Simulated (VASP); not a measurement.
# CuO (C2/c) in VASP: settings compared

CuO is run at these levels: PBE+U, PBEsol+U; tasks: single point.

All numbers are computed with VASP 6.6.1; they aren't measurements. Logs are shortened: lines on timing, memory, paths and dates and some standing lists are left out, and cuts for length are marked.

### Step 1. The cell of the first run

It takes space group C2/c (No. 15, monoclinic). Conventional cell: a = 4.684 Å, b = 3.423 Å, c = 5.129 Å, α = 90.00°, β = 99.54°, γ = 90.00°. Cu (site symmetry -1) has 4 O at 1.95 to 1.96 Å within 2.6 Å. O (site symmetry 2) has 6 Cu at 1.95 to 2.78 Å and 6 O at 2.62 to 2.90 Å within 3.0 Å.

### Step 2. Single point, PBE+U, collinear spin

The input, INCAR:

```
PREC = Accurate
ENCUT = 600
EDIFF = 1E-6
ISMEAR = 0
SIGMA = 0.05
LREAL = False
LASPH = True
NELM = 200
ALGO = Normal
ISIF = 2
LWAVE = False
LCHARG = False
ISPIN = 2
MAGMOM = 1 1 0 0
LORBIT = 11
LMAXMIX = 4
LDAU = True
LDAUTYPE = 2
LDAUL = 2 -1
LDAUU = 4 0
LDAUJ = 0 0
LDAUPRINT = 1
GGA = PE
NBANDS = 29
GGA_COMPAT = False
```

The input, KPOINTS:

```
Automatic mesh
0
Gamma
  5 5 3
```

The input, POSCAR:

```
CuO
1.0
    2.3418496228     -1.7112997243      0.0000000000
    2.3418496228      1.7112997243      0.0000000000
   -0.8500298631      0.0000000000      5.0578691854
Cu O
2 2
Direct
    0.0000000000      0.5000000000      0.0000000000
    0.5000000000      0.0000000000      0.5000000000
    0.5816000000      0.4184000000      0.2500000000
    0.4184000000      0.5816000000      0.7500000000
```

Potentials or basis: VASP PAW PBE potentials, release 64 (Cu, O).

Launch:

```sh
cat potpaw_PBE.64/Cu/POTCAR potpaw_PBE.64/O/POTCAR > POTCAR
mpirun -np 1 vasp_std > vasp.out
```

OUTCAR:

```text
PREC = Accurate
   ENCUT = 600
   EDIFF = 1E-6
   ISMEAR = 0
   LREAL = False
   LASPH = True
   NELM = 200
   ISIF = 2
   ISPIN = 2
   LORBIT = 11
   GGA = PE

 ion  position               nearest neighbor table
   1  0.000  0.500  0.000-   3 1.95   4 1.95   4 1.96   3 1.96
   2  0.500  0.000  0.500-   4 1.95   3 1.95   4 1.96   3 1.96
   3  0.582  0.418  0.250-   2 1.95   1 1.95   2 1.96   1 1.96
   4  0.418  0.582  0.750-   1 1.95   2 1.95   2 1.96   1 1.96

  LATTYP: Found a base centered monoclinic cell.
 ALAT       =     4.6836992456
 B/A-ratio  =     0.7307470589
 C/A-ratio  =     1.0950319242
 COS(beta)  =    -0.1657365915

  Lattice vectors:

 A1 = (   2.3418496228,  -1.7112997243,   0.0000000000)
 A2 = (   2.3418496228,   1.7112997243,   0.0000000000)
 A3 = (  -0.8500298631,   0.0000000000,   5.0578691854)

Analysis of symmetry for initial positions (statically):
=====================================================================
 Subroutine PRICEL returns:
 Original cell was already a primitive cell.

 Routine SETGRP: Setting up the symmetry group for a
 base centered monoclinic supercell.

 Subroutine GETGRP returns: Found  4 space group operations
 (whereof  2 operations were pure point group operations)
 out of a pool of  4 trial point group operations.

The static configuration has the point symmetry S_2 .
 The point group associated with its full space group is C_2h.

Analysis of symmetry for dynamics (positions and initial velocities):
=====================================================================
 Subroutine PRICEL returns:
 Original cell was already a primitive cell.

 Routine SETGRP: Setting up the symmetry group for a
 base centered monoclinic supercell.

 Subroutine GETGRP returns: Found  4 space group operations
 (whereof  2 operations were pure point group operations)
 out of a pool of  4 trial point group operations.

The dynamic configuration has the point symmetry S_2 .
 The point group associated with its full space group is C_2h.

Analysis of structural, dynamic, and magnetic symmetry:
=====================================================================
 Subroutine PRICEL returns:
 Original cell was already a primitive cell.

 Routine SETGRP: Setting up the symmetry group for a
 base centered monoclinic supercell.

 Subroutine GETGRP returns: Found  4 space group operations
 (whereof  2 operations were pure point group operations)
 out of a pool of  4 trial point group operations.

The overall configuration has the point symmetry S_2 .
 The point group associated with its full space group is C_2h.

 Subroutine INISYM returns: Found  4 space group operations
 (whereof  2 operations are pure point group operations),
 and found     1 'primitive' translations

----------------------------------------------------------------------------------------

                                     Primitive cell

  volume of cell :      40.5399

  direct lattice vectors                    reciprocal lattice vectors
     2.341849623 -1.711299724  0.000000000     0.213506450 -0.292175586  0.035882078
     2.341849623  1.711299724  0.000000000     0.213506450  0.292175586  0.035882078
    -0.850029863  0.000000000  5.057869185     0.000000000  0.000000000  0.197711717

  length of vectors
     2.900483822  2.900483822  5.128800197     0.363646946  0.363646946  0.197711717

  position of ions in fractional coordinates (direct lattice)
     0.000000000  0.500000000  0.000000000
     0.500000000  0.000000000  0.500000000
     0.581600000  0.418400000  0.250000000
     0.418400000  0.581600000  0.750000000

  ion indices of the primitive-cell ions
   primitive index   ion index
                 1           1
                 2           2
                 3           3
                 4           4

----------------------------------------------------------------------------------------

 KPOINTS: Automatic mesh

Automatic generation of k-mesh.
 Grid dimensions read from file:
 generate k-points for:    5    5    3

 Generating k-lattice:
[... 89 lines left out ...]
   J (eV)           for each species LDAUJ =   0.0  0.0
   GGA     = PE    functional components
   LHFCALC =     F    Hartree Fock is set to
   AEXX    =    0.0000 exact exchange contribution
   IVDW    =     0    specifies the selected vdW correction
   LEPSILON=     F    determine dielectric tensor
   LRPA    =     F    only Hartree local field effects (RPA)
 spin polarized calculation
 Gauss-broadening in eV      SIGMA  =   0.05
  energy-cutoff  :      600.00
  volume of cell :       40.54
 maximum number of plane-waves:      1362
   NGX = 11   NGY = 11   NGZ = 21

atom =   1  type =  1  l = 2

 onsite density matrix

spin component  1

  0.9644  0.0001  0.0075 -0.0062  0.0017
  0.0001  0.9903 -0.0003 -0.0243  0.0082
  0.0075 -0.0003  0.9745  0.0007 -0.0012
 -0.0062 -0.0243  0.0007  1.0058 -0.0110
  0.0017  0.0082 -0.0012 -0.0110  0.9775

spin component  2

[... 42 lines left out ...]
  o =  0.9499  v =  0.0000  0.0000  0.0000  0.0000  0.0000 -0.8505 -0.1784 -0.4284  0.2231 -0.1077      0.0000  0.0000  0.0000  0.0000  0.0000  0.0000  0.0000  0.0000  0.0000  0.0000
  o =  0.9592  v =  0.8639  0.1597  0.4337 -0.1892  0.0655  0.0000  0.0000  0.0000  0.0000  0.0000      0.0000  0.0000  0.0000  0.0000  0.0000  0.0000  0.0000  0.0000  0.0000  0.0000
  o =  0.9657  v =  0.0000  0.0000  0.0000  0.0000  0.0000  0.0851  0.0612 -0.1496 -0.3561 -0.9164      0.0000  0.0000  0.0000  0.0000  0.0000  0.0000  0.0000  0.0000  0.0000  0.0000
  o =  0.9670  v =  0.0000  0.0000  0.0000  0.0000  0.0000  0.1547 -0.7862  0.3138  0.4382 -0.2597      0.0000  0.0000  0.0000  0.0000  0.0000  0.0000  0.0000  0.0000  0.0000  0.0000
  o =  0.9728  v = -0.0597  0.6855 -0.3449 -0.5783 -0.2704  0.0000  0.0000  0.0000  0.0000  0.0000      0.0000  0.0000  0.0000  0.0000  0.0000  0.0000  0.0000  0.0000  0.0000  0.0000
  o =  0.9737  v =  0.1309 -0.3864 -0.0004 -0.0449 -0.9119  0.0000  0.0000  0.0000  0.0000  0.0000      0.0000  0.0000  0.0000  0.0000  0.0000  0.0000  0.0000  0.0000  0.0000  0.0000
  o =  0.9755  v =  0.0000  0.0000  0.0000  0.0000  0.0000 -0.4815  0.2069  0.8340 -0.1260 -0.1181      0.0000  0.0000  0.0000  0.0000  0.0000  0.0000  0.0000  0.0000  0.0000  0.0000
  o =  0.9790  v =  0.4755 -0.1958 -0.8324  0.1478  0.1443  0.0000  0.0000  0.0000  0.0000  0.0000      0.0000  0.0000  0.0000  0.0000  0.0000  0.0000  0.0000  0.0000  0.0000  0.0000
  o =  1.0278  v = -0.0828 -0.5630 -0.0072 -0.7784  0.2650  0.0000  0.0000  0.0000  0.0000  0.0000      0.0000  0.0000  0.0000  0.0000  0.0000  0.0000  0.0000  0.0000  0.0000  0.0000

 number of electron      33.9999983 magnetization       1.9968235

 Free energy of the ion-electron system (eV)
  ---------------------------------------------------
  ext. energy  EPLUGINS =         0.00000000
  ---------------------------------------------------
  free energy    TOTEN  =       -17.12078320 eV

  energy without entropy =      -17.12054120  energy(sigma->0) =      -17.12066220

 E-fermi :   5.4057     XC(G=0): -11.8641

 val. band max:        5.3506293709   @ k =   0.0000   0.0000   0.0000
 cond. band min:       5.4602750709   @ k =  -0.4000   0.4000   0.0000
 fundamental gap:      0.1096456999
 Fermi energy:         5.4057162266

 spin component 1

 k-point     1 :       0.0000    0.0000    0.0000
  band No.  band energies     occupation
      1     -14.2021      1.00000
      2     -12.8458      1.00000
      3      -2.8410      1.00000
      4      -1.7139      1.00000
      5      -1.3140      1.00000
      6       0.3777      1.00000
[... 757 lines left out ...]
     28      23.6423      0.00000
     29      26.3255      0.00000
 Fermi energy:         5.4057162266

 spin component 2

 k-point     1 :       0.0000    0.0000    0.0000
  band No.  band energies     occupation
      1     -13.7234      1.00000
      2     -12.3087      1.00000
      3      -2.4973      1.00000
      4       0.4057      1.00000
      5       0.4844      1.00000
      6       0.9319      1.00000
[... 757 lines left out ...]
     28      23.8434      0.00000
     29      26.4993      0.00000

------------------------ aborting loop because EDIFF is reached ----------------------------------------

  FORCE on cell =-STRESS in cart. coord.  units (eV):
  Direction    XX          YY          ZZ          XY          YZ          ZX
  --------------------------------------------------------------------------------------
  -------------------------------------------------------------------------------------
  Total        0.9916314      1.3215051      1.2372537      0.0000000      0.0000000      0.1091310
  in kB       39.1902644     52.2272014     48.8975036      0.0000000      0.0000000      4.3129645
  external PRESSURE =      46.7716565 kB  Pullay stress =       0.0000000 kB

 VOLUME and BASIS-vectors are now :
 -----------------------------------------------------------------------------
  energy-cutoff  :      600.00
  volume of cell :       40.54
      direct lattice vectors                 reciprocal lattice vectors
     2.341849623 -1.711299724  0.000000000     0.213506450 -0.292175586  0.035882078
     2.341849623  1.711299724  0.000000000     0.213506450  0.292175586  0.035882078
    -0.850029863  0.000000000  5.057869185     0.000000000  0.000000000  0.197711717

 POSITION                                       TOTAL-FORCE (eV/Angst)
 -----------------------------------------------------------------------------------
      1.17092      0.85565      0.00000         0.000000     -0.000000      0.000000
      0.74591     -0.85565      2.52893         0.000000     -0.000000      0.000000
      2.12934     -0.27928      1.26447        -0.000000      0.055388      0.000000
      1.70433      0.27928      3.79340        -0.000000     -0.055388      0.000000
 -----------------------------------------------------------------------------------
    total drift:                                0.000000      0.000000     -0.000000

  FREE ENERGIE OF THE ION-ELECTRON SYSTEM (eV)
  ---------------------------------------------------
  free  energy   TOTEN  =       -17.1207832036 eV

  energy  without entropy=      -17.1205411968  energy(sigma->0) =      -17.12066220

 total charge

# of ion       s       p       d       tot
------------------------------------------
    1        0.377   0.390   9.144   9.911
    2        0.377   0.390   9.144   9.911
    3        1.554   3.442   0.000   4.996
    4        1.554   3.442   0.000   4.996
--------------------------------------------------
tot          3.862   7.665  18.288  29.814

 magnetization (x)

# of ion       s       p       d       tot
------------------------------------------
    1       -0.003   0.003   0.661   0.660
    2       -0.003   0.003   0.661   0.660
    3        0.020   0.279   0.000   0.298
    4        0.020   0.279   0.000   0.298
--------------------------------------------------
tot          0.033   0.563   1.321   1.917
```

It took 97 s on 1 thread of Oxide Virtual Turin-like, shared host; peak memory 0.17 GiB.

Results:

| Quantity | Value |
| --- | --- |
| Free energy | -17.1208 eV |
| Pressure | 4.7 GPa |
| Largest force | 0.055 eV/Å |
| Band gap on the k mesh | 0.11 eV (least direct gap 0.15 eV) |
| Net moment | 2.00 μB per cell |
| Site moments | Cu +0.66; O +0.30 μB |
| Valence electrons inside the program's atomic spheres | Cu 9.91; O 5.00 |

Forces on the atoms (eV/Å):
```
Cu   0.000  0.000  0.000
Cu   0.000  0.000  0.000
O    0.000  0.055  0.000
O    0.000 -0.055  0.000
```

Eigenvalues of the final occupation matrices:
```tsv
site	spin	trace	eigenvalues
site 1 d	1	4.91	0.96 0.97 0.97 0.98 1.03
site 1 d	2	4.25	0.39 0.95 0.97 0.97 0.98
site 2 d	1	4.91	0.96 0.97 0.97 0.98 1.03
site 2 d	2	4.25	0.39 0.95 0.97 0.97 0.98
```

Caveat: the k points lie up to 0.46 Å⁻¹ apart; semilocal functionals underestimate gaps, and a narrow one can read as zero. A k mesh can miss the band edges.

### Step 3. Single point, PBE+U, collinear spin

The input, INCAR:

```
SYSTEM = CuO
PREC = Accurate ; ENCUT = 600
EDIFF = 1E-6 ; ISMEAR = 0
SIGMA = 0.05 ; LREAL = .False.
LASPH = .True. ; NELM = 200
ALGO = Normal ; ISIF = 2
LWAVE = .False. ; LCHARG = .False.
ISPIN = 2 ; MAGMOM = 1 1 0 0
LORBIT = 11 ; LMAXMIX = 4
LDAU = .True. ; LDAUTYPE = 2
LDAUL = 2 -1 ; LDAUU = 4 0
LDAUJ = 0 0 ; LDAUPRINT = 1
GGA = PE ; NBANDS = 29
GGA_COMPAT = .False.
```

The input, KPOINTS:

```
Automatic mesh
0
Gamma
  8 8 6
  0 0 0
```

POSCAR is that of step 2.

Potentials or basis: VASP PAW PBE potentials, release 64 (Cu, O).

Launch:

```sh
cat potpaw_PBE.64/Cu/POTCAR potpaw_PBE.64/O/POTCAR > POTCAR
mpirun -np 1 vasp_std > vasp.out
```

It took 8.7 min on 1 thread of Oxide Virtual Turin-like, shared host; peak memory 0.31 GiB.

The run converged. Its results:

```yaml
Free_energy: -17.1230 eV
Pressure: 4.7 GPa
Largest_force: 0.055 eV/Å
Band_gap_on_the_k_mesh: 0.01 eV (least direct gap 0.09 eV)
Net_moment: 2.00 μB per cell
Site_moments: Cu +0.66; O +0.30 μB
Valence_electrons_inside_the_program's_atomic_spheres: Cu 9.91; O 5.00
```

Forces on the atoms (eV/Å):
```
Cu   0.000  0.000  0.000
Cu   0.000  0.000  0.000
O    0.000  0.055  0.000
O    0.000 -0.055  0.000
```

Stress tensor (GPa, compression positive):
```
3.91 0.00 0.42
0.00 5.20 0.00
0.42 0.00 4.94
```

Levels at points of the mesh, in eV from the valence-band top:
Spin up:
| k point | band 15 | band 16 | band 17 | band 18 | band 19 | band 20 | band 21 | band 22 |
| --- | --- | --- | --- | --- | --- | --- | --- | --- |
| (0.00, 0.00, 0.00) | -2.79 | -2.39 | -0.67 | -0.12 | 1.62 | 6.32 | 8.20 | 13.64 |
| (0.50, 0.00, 0.00) | -2.74 | -2.10 | -1.09 | -0.78 | 5.07 | 6.56 | 7.09 | 11.29 |
| (0.50, 0.50, 0.00) | -3.59 | -2.73 | -1.67 | 0.00 | 3.64 | 7.17 | 8.80 | 10.22 |
| (0.00, 0.00, 0.50) | -2.08 | -2.08 | -0.78 | -0.78 | 3.96 | 3.96 | 11.81 | 11.81 |
| (0.50, 0.00, 0.50) | -3.10 | -2.81 | -1.30 | -0.31 | 5.42 | 6.62 | 8.36 | 8.71 |
| (0.50, 0.50, 0.50) | -2.39 | -2.39 | -1.85 | -1.85 | 5.38 | 5.38 | 9.16 | 9.16 |
Spin down:
| k point | band 12 | band 13 | band 14 | band 15 | band 16 | band 17 | band 18 | band 19 | band 20 | band 21 |
| --- | --- | --- | --- | --- | --- | --- | --- | --- | --- | --- |
| (0.00, 0.00, 0.00) | -2.92 | -2.79 | -2.33 | -2.26 | -1.80 | 1.23 | 1.92 | 2.10 | 6.43 | 8.56 |
| (0.50, 0.00, 0.00) | -3.50 | -3.25 | -2.50 | -2.19 | -1.55 | 1.25 | 1.49 | 5.19 | 6.74 | 7.42 |
| (0.50, 0.50, 0.00) | -3.51 | -3.38 | -3.14 | -2.19 | -1.36 | 0.09 | 2.30 | 3.64 | 7.33 | 8.82 |
| (0.00, 0.00, 0.50) | -3.68 | -3.08 | -3.08 | -1.55 | -1.55 | 1.48 | 1.48 | 4.27 | 4.27 | 11.97 |
| (0.50, 0.00, 0.50) | -3.48 | -3.15 | -2.61 | -2.31 | -2.23 | 0.88 | 1.85 | 5.55 | 6.89 | 8.54 |
| (0.50, 0.50, 0.50) | -3.77 | -2.55 | -2.55 | -1.78 | -1.78 | 0.89 | 0.89 | 5.44 | 5.44 | 9.42 |

Eigenvalues of the final occupation matrices:
| site | spin | trace | eigenvalues |
| --- | --- | --- | --- |
| site 1 d | 1 | 4.91 | 0.96 0.97 0.97 0.98 1.03 |
| site 1 d | 2 | 4.25 | 0.39 0.95 0.97 0.97 0.98 |
| site 2 d | 1 | 4.91 | 0.96 0.97 0.97 0.98 1.03 |
| site 2 d | 2 | 4.25 | 0.39 0.95 0.97 0.97 0.98 |

Caveat: the cell stands under pressure; the smearing spreads over this small gap; semilocal functionals underestimate gaps, and a narrow one can read as zero. A k mesh can miss the band edges.

### Step 4. Single point, PBEsol+U, collinear spin

The input, INCAR:

```
ALGO = Normal
EDIFF = 1E-6
ENCUT = 600
GGA = PS
GGA_COMPAT = False
ISIF = 2
ISMEAR = 0
ISPIN = 2
LASPH = True
LCHARG = True
LDAU = True
LDAUJ = 0 0
LDAUL = 2 -1
LDAUPRINT = 1
LDAUTYPE = 2
LDAUU = 4 0
LELF = True
LMAXMIX = 4
LORBIT = 11
LREAL = False
LVHAR = True
LWAVE = False
MAGMOM = 0.66 0.66 0 0
NBANDS = 29
NELM = 200
PREC = Accurate
SIGMA = 0.05
```

The input, KPOINTS:

```
k-points
0
Gamma
  8 8 6
```

The input, POSCAR:

```
CuO
1.0
    2.2229544764     -1.7751140149      0.0982985347
    2.2229544764      1.7751140149      0.0982985347
   -0.5924123732      0.0000000000      5.1106414955
Cu O
2 2
Direct
    0.0000000000      0.5000000000      0.0000000000
    0.5000000000      0.0000000000      0.5000000000
    0.5311322279      0.4688677721      0.2500000000
    0.4688677721      0.5311322279      0.7500000000
```

Launch:

```sh
cat potpaw_PBE.64/Cu/POTCAR potpaw_PBE.64/O/POTCAR > POTCAR
mpirun -np 1 vasp_std > vasp.out
```

Wall time 6.5 min (1 thread of Oxide Virtual Turin-like, shared host); peak memory 0.31 GiB.

The run converged. Its results:

| Quantity | Value |
| --- | --- |
| Free energy | -18.9070 eV |
| Pressure | 2.2 GPa |
| Largest force | 0.008 eV/Å |
| Net moment | 1.94 μB per cell |
| Site moments | Cu +0.62; O +0.31 μB |
| Valence electrons inside the program's atomic spheres | Cu 10.00; O 4.99 |

Forces in eV/Å, atoms in the order of the input:
```
Cu   0.000  0.000  0.000
Cu   0.000  0.000  0.000
O    0.000  0.008  0.000
O    0.000 -0.008  0.000
```

Stress tensor (GPa, compression positive):
```
2.32 0.00 0.38
0.00 2.96 0.00
0.38 0.00 1.20
```

Levels at points of the mesh, in eV from the Fermi level:
Spin up:
| k point | band 14 | band 15 | band 16 | band 17 | band 18 | band 19 | band 20 | band 21 | band 22 | band 23 |
| --- | --- | --- | --- | --- | --- | --- | --- | --- | --- | --- |
| (0.00, 0.00, 0.00) | -3.10 | -3.04 | -2.59 | -0.43 | 0.06 | 1.65 | 6.61 | 7.76 | 14.62 | 14.75 |
| (0.50, 0.00, 0.00) | -2.97 | -2.84 | -2.10 | -0.72 | -0.45 | 3.99 | 6.73 | 6.78 | 11.79 | 12.30 |
| (0.50, 0.50, 0.00) | -3.92 | -3.80 | -2.49 | -1.92 | 0.30 | 2.88 | 8.05 | 8.10 | 10.75 | 10.99 |
| (0.00, 0.00, 0.50) | -3.54 | -2.13 | -2.13 | -0.75 | -0.75 | 3.86 | 3.86 | 11.95 | 11.95 | 14.80 |
| (0.50, 0.00, 0.50) | -3.56 | -3.13 | -2.73 | -1.23 | -0.19 | 4.87 | 6.52 | 8.19 | 9.36 | 13.02 |
| (0.50, 0.50, 0.50) | -2.98 | -2.43 | -2.43 | -1.81 | -1.81 | 4.70 | 4.70 | 9.64 | 9.64 | 13.79 |
Spin down:
```tsv
k point	band 12	band 13	band 14	band 15	band 16	band 17	band 18	band 19	band 20	band 21
(0.00, 0.00, 0.00)	-3.05	-2.89	-2.59	-2.49	-1.98	1.46	1.93	2.12	6.72	8.12
(0.50, 0.00, 0.00)	-3.62	-3.39	-2.43	-2.28	-1.53	1.48	1.65	4.05	6.91	7.12
(0.50, 0.50, 0.00)	-3.61	-3.40	-3.31	-1.95	-1.41	-0.17	2.50	2.86	8.02	8.25
(0.00, 0.00, 0.50)	-3.60	-3.11	-3.11	-1.57	-1.57	1.39	1.39	4.18	4.18	12.13
(0.50, 0.00, 0.50)	-3.53	-3.33	-2.62	-2.33	-2.19	0.97	1.79	5.02	6.81	8.36
(0.50, 0.50, 0.50)	-3.65	-2.44	-2.44	-1.87	-1.87	0.86	0.86	4.71	4.71	9.89
```

Eigenvalues of the final occupation matrices:
| site | spin | trace | eigenvalues |
| --- | --- | --- | --- |
| site 1 d | 1 | 4.91 | 0.95 0.97 0.97 0.98 1.03 |
| site 1 d | 2 | 4.28 | 0.44 0.94 0.96 0.96 0.98 |
| site 2 d | 1 | 4.91 | 0.95 0.97 0.97 0.98 1.03 |
| site 2 d | 2 | 4.28 | 0.44 0.94 0.96 0.96 0.98 |

Caveat: the PAW data sets were made with another functional, which shifts forces and pressure a little.

### Step 5. Overview

| level | cell | k mesh | gap on the mesh (eV) | pressure (GPa) | moment (μB) | largest force (eV/Å) |
| --- | --- | --- | --- | --- | --- | --- |
| PBE+U | a = 2.900, b = 2.900, c = 5.129 Å, angles 97.7, 97.7, 72.3°, 4 atoms, atomic positions A | 5 × 5 × 3 | 0.11 | 4.7 | 2.00 | 0.06 |
| PBE+U | a = 2.900, b = 2.900, c = 5.129 Å, angles 97.7, 97.7, 72.3°, 4 atoms, atomic positions A | 8 × 8 × 6 | 0.01 | 4.7 | 2.00 | 0.05 |
| PBEsol+U | a = 2.846, b = 2.846, c = 5.145 Å, angles 93.2, 93.2, 77.2°, 4 atoms, atomic positions B | 8 × 8 × 6 | none | 2.2 | 1.94 | 0.01 |

Alike in all rows: task single point; potentials or basis VASP PAW PBE potentials, release 64 (Cu, O); spin collinear; Cu d U = 4.0 eV; cutoff (eV) 600; smearing gaussian 0.05 eV.

Caveats: some runs use coarse meshes; semilocal functionals underestimate gaps, and a narrow one can read as zero (at least some runs); the cell stands under pressure (at least some runs); the smearing spreads over this small gap (at least some runs); the PAW data sets were made with another functional, which shifts forces and pressure a little (at least some runs).

Absolute energies hang on the potentials; compare differences alone.

The gap in the log of VASP goes by the Fermi energy; the results here count the filled bands.